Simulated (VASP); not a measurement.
Sn3Se: single point with revPBE

The system is Sn3Se.

```xyz
4
Lattice="5.7132 0.0000 0.0000 0.0000 5.7132 0.0000 0.0000 0.0000 5.7132" Properties=species:S:1:pos:R:3 pbc="T T T"
Se    0.0000    0.0000    0.0000
Sn    2.8566    0.0000    0.0000
Sn    0.0000    0.0000    2.8566
Sn    0.0000    2.8566    0.0000
```

```
Program                : VASP 6.6.1
Task                   : single point
Functional             : revPBE
Potentials or basis    : VASP PAW PBE potentials, release 64 (Se, Sn_d)
Cutoff                 : 500 eV
k mesh                 : 5 × 5 × 5
Occupations            : fermi-dirac, width 0.1 eV
Spin                   : no spin polarisation
Dipole correction      : no
Further INCAR settings : ALGO = Normal; EDIFF = 1e-06; NBANDS = 32
```

| Quantity | Value |
| --- | --- |
| Pressure | 0.0 GPa |
| Band gap on the k mesh | zero (bands 24 and 25 overlap by 2.21 eV) |

Levels at points of the mesh, in eV from the Fermi level:
| k point | band 21 | band 22 | band 23 | band 24 | band 25 | band 26 |
| --- | --- | --- | --- | --- | --- | --- |
| (0.00, 0.00, 0.00) | -4.96 | -4.96 | 0.82 | 0.82 | 0.82 | 1.23 |

It took 98 s on 1 thread of Intel(R) Xeon(R) Processor (Emerald Rapids) (shared host), peak memory 0.27 GiB.

Caveat: the PAW data sets were made with another functional, which shifts forces and pressure a little; spin-orbit coupling is left out, which moves the levels of the heavy elements.
